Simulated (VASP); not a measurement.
# BN in VASP: notebook, part 2 of 2

VASP 6.6.1. Earlier steps stand in the parts before.

**4. Single point, HSE06 (strain along [111] +3.6%)**

POSCAR

```
BN
1.0
    0.0430751675      1.8479006210      1.8479006210
    1.8479006210      0.0430751675      1.8479006210
    1.8479006210      1.8479006210      0.0430751675
B N
1 1
Direct
   -0.0003674759     -0.0003674759     -0.0003674759
    0.2503674759      0.2503674759      0.2503674759
```

INCAR.step1

```
SYSTEM = BN
ALGO = Normal
EDIFF = 1E-5
ENCUT = 520
GGA = PE
ISIF = 2
ISMEAR = 0
LASPH = .True.
LCHARG = .False.
LREAL = .False.
LWAVE = .True.
NBANDS = 11
NELM = 60
PREC = Accurate
SIGMA = 0.01
```

INCAR.step2

```
SYSTEM = BN
ALGO = Normal
EDIFF = 1E-6
ENCUT = 520
GGA = PE
HFSCREEN = 0.2079
ISIF = 2
ISMEAR = 0
ISTART = 1
LASPH = .True.
LCHARG = .False.
LHFCALC = .True.
LREAL = .False.
LWAVE = .False.
NBANDS = 11
NELM = 60
PREC = Accurate
PRECFOCK = Normal
SIGMA = 0.01
```

KPOINTS

```
k-points
0
Gamma
  8 8 8
  0 0 0
```

Potentials or basis: VASP PAW PBE potentials, release 64 (B, N).

On the command line:

```bash
$ cat potpaw_PBE.64/B/POTCAR potpaw_PBE.64/N/POTCAR > POTCAR
$ cp INCAR.step1 INCAR
$ mpirun -np 1 vasp_std > vasp.out
$ cp INCAR.step2 INCAR
$ mpirun -np 1 vasp_std > vasp.out
```

OUTCAR:

```text
SYSTEM = BN
   EDIFF = 1E-6
   ENCUT = 520
   GGA = PE
   HFSCREEN = 0.2079
   ISIF = 2
   ISMEAR = 0
   ISTART = 1
   LASPH = .True.
   LHFCALC = .True.
   LREAL = .False.
   NELM = 60
   PREC = Accurate
   PRECFOCK = Normal

 ion  position               nearest neighbor table
   1  1.000  1.000  1.000-   2 1.57   2 1.57   2 1.57   2 1.62
   2  0.250  0.250  0.250-   1 1.57   1 1.57   1 1.57   1 1.62

  LATTYP: Found a trigonal (rhomboedric) cell.
 ALAT       =     2.6136810977
 COS(alpha) =     0.5231681896

  Lattice vectors:

 A1 = (   0.0430751675,   1.8479006210,   1.8479006210)
 A2 = (   1.8479006210,   0.0430751675,   1.8479006210)
 A3 = (   1.8479006210,   1.8479006210,   0.0430751675)

Analysis of symmetry for initial positions (statically):
=====================================================================
 Subroutine PRICEL returns:
 Original cell was already a primitive cell.

 Routine SETGRP: Setting up the symmetry group for a
 trigonal (rhombohedral) supercell.

 Subroutine GETGRP returns: Found  6 space group operations
 (whereof  6 operations were pure point group operations)
 out of a pool of 12 trial point group operations.

The static configuration has the point symmetry C_3v.

Analysis of symmetry for dynamics (positions and initial velocities):
=====================================================================
 Subroutine PRICEL returns:
 Original cell was already a primitive cell.

 Routine SETGRP: Setting up the symmetry group for a
 trigonal (rhombohedral) supercell.

 Subroutine GETGRP returns: Found  6 space group operations
 (whereof  6 operations were pure point group operations)
 out of a pool of 12 trial point group operations.

The dynamic configuration has the point symmetry C_3v.

 Subroutine INISYM returns: Found  6 space group operations
 (whereof  6 operations are pure point group operations),
 and found     1 'primitive' translations

[... 130 lines left out ...]
   IVDW    =     0    specifies the selected vdW correction
   LEPSILON=     F    determine dielectric tensor
   LRPA    =     F    only Hartree local field effects (RPA)
 non-spin polarized calculation
 Gauss-broadening in eV      SIGMA  =   0.01
  energy-cutoff  :      520.00
  volume of cell :       12.18
 maximum number of plane-waves:       338
  NGX = 16; NGY = 16; NGZ = 16

 number of electron       8.0000000 magnetization

 Free energy of the ion-electron system (eV)
  ---------------------------------------------------
  ext. energy  EPLUGINS =         0.00000000
  ---------------------------------------------------
  free energy    TOTEN  =       -20.27370821 eV

  energy without entropy =      -20.27370821  energy(sigma->0) =      -20.27370821

 E-fermi :   6.2585     XC(G=0): -10.3717

 val. band max:        6.1921579903   @ k =   0.0000   0.0000   0.0000
 cond. band min:      11.8817755375   @ k =   0.5000   0.5000  -0.0000
 fundamental gap:      5.6896175473
 Fermi energy:         6.2584956451

 k-point     1 :       0.0000    0.0000    0.0000
  band No.  band energies     occupation
      1     -15.5716      2.00000
      2       6.1356      2.00000
      3       6.1922      2.00000
      4       6.1922      2.00000
      5      15.5741      0.00000
      6      16.9184      0.00000
      7      16.9184      0.00000
      8      18.1315      0.00000
      9      32.3037      0.00000
     10      35.5629      0.00000
     11      35.5629      0.00000
[... 309 lines left out ...]
 k-point    24 :       0.3750    0.1250    0.1250
  band No.  band energies     occupation
      1     -13.1873      2.00000
      2      -0.6638      2.00000
      3       2.6798      2.00000
      4       4.8583      2.00000
      5      18.0782      0.00000
      6      18.5455      0.00000
      7      18.8428      0.00000
      8      22.0039      0.00000
      9      29.9376      0.00000
     10      30.1161      0.00000
     11      34.4402      0.00000

 [... further k-points ...]

------------------------ aborting loop because EDIFF is reached ----------------------------------------

  FORCE on cell =-STRESS in cart. coord.  units (eV):
  Direction    XX          YY          ZZ          XY          YZ          ZX
  --------------------------------------------------------------------------------------
  -------------------------------------------------------------------------------------
  Total       -1.2269558     -1.2269558     -1.2269558     -0.7497482     -0.7497482     -0.7497482
  in kB     -161.4090827   -161.4090827   -161.4090827    -98.6312357    -98.6312357    -98.6312357
  external PRESSURE =    -161.4090827 kB  Pullay stress =       0.0000000 kB

 VOLUME and BASIS-vectors are now :
 -----------------------------------------------------------------------------
  energy-cutoff  :      520.00
  volume of cell :       12.18
      direct lattice vectors                 reciprocal lattice vectors
     0.043075167  1.847900621  1.847900621    -0.280226790  0.273843410  0.273843410
     1.847900621  0.043075167  1.847900621     0.273843410 -0.280226790  0.273843410
     1.847900621  1.847900621  0.043075167     0.273843410  0.273843410 -0.280226790

 POSITION                                       TOTAL-FORCE (eV/Angst)
 -----------------------------------------------------------------------------------
      3.73750      3.73750      3.73750         0.023407      0.023407      0.023407
      0.93609      0.93609      0.93609        -0.023407     -0.023407     -0.023407
 -----------------------------------------------------------------------------------
    total drift:                               -0.000035     -0.000035     -0.000035

  FREE ENERGIE OF THE ION-ELECTRON SYSTEM (eV)
  ---------------------------------------------------
  free  energy   TOTEN  =       -20.2737082138 eV

  energy  without entropy=      -20.2737082138  energy(sigma->0) =      -20.27370821
```

OUTCAR.step1:

```text
SYSTEM = BN
   EDIFF = 1E-5
   ENCUT = 520
   GGA = PE
   ISIF = 2
   ISMEAR = 0
[... 559 lines left out ...]
      3.73750      3.73750      3.73750         0.030270      0.030270      0.030270
      0.93609      0.93609      0.93609        -0.030270     -0.030270     -0.030270
 -----------------------------------------------------------------------------------
    total drift:                               -0.000204     -0.000204     -0.000204

  FREE ENERGIE OF THE ION-ELECTRON SYSTEM (eV)
  ---------------------------------------------------
  free  energy   TOTEN  =       -17.4184864135 eV

  energy  without entropy=      -17.4184864135  energy(sigma->0) =      -17.41848641
```

Wall time 12 min (1 thread of Intel Xeon 6975P-C (Granite Rapids), shared host); peak memory 0.23 GiB.

What came out:

- Free energy: -20.2737 eV
- Pressure: -16.1 GPa
- Largest force: 0.041 eV/Å
- Band gap on the k mesh: 5.69 eV (least direct gap 9.38 eV)

Forces in eV/Å, atoms in the order of the input:
```
B    0.023  0.023  0.023
N   -0.023 -0.023 -0.023
```

Stress tensor (GPa, compression positive):
```
-16.14  -9.86  -9.86
 -9.86 -16.14  -9.86
 -9.86  -9.86 -16.14
```

Caveat: the cell differs from its parent crystal (strain along [111] +3.6%); the cell stands under tension; the PAW data sets were made with another functional, which shifts forces and pressure a little. A k mesh can miss the band edges.

**5. The runs side by side**

| cell | gap on the mesh (eV) | pressure (GPa) |
| --- | --- | --- |
| a = 2.539, b = 2.539, c = 2.504 Å, angles 60.4, 60.4, 59.1°, 2 atoms, atomic positions A | 5.56 | 8.5 |
| a = 2.524, b = 2.524, c = 2.552 Å, angles 59.6, 59.6, 60.7°, 2 atoms, atomic positions A | 5.39 | 5.2 |
| a = 2.614 Å, angles 58.5°, 2 atoms, atomic positions B | 5.69 | -16.1 |

Alike in all rows: task single point; level HSE06; potentials or basis VASP PAW PBE potentials, release 64 (B, N); no spin polarisation; k mesh 8 × 8 × 8; cutoff (eV) 520; smearing gaussian 0.01 eV.

Caveats: the PAW data sets were made with another functional, which shifts forces and pressure a little; the stress differs along the axes, from -4 to 15 GPa (at least some runs); the stress differs along the axes, from 0 to 15 GPa (at least some runs); the cell stands under tension (at least some runs).

Total energies depend on the potentials used, so only differences within one code and one set of settings carry meaning.
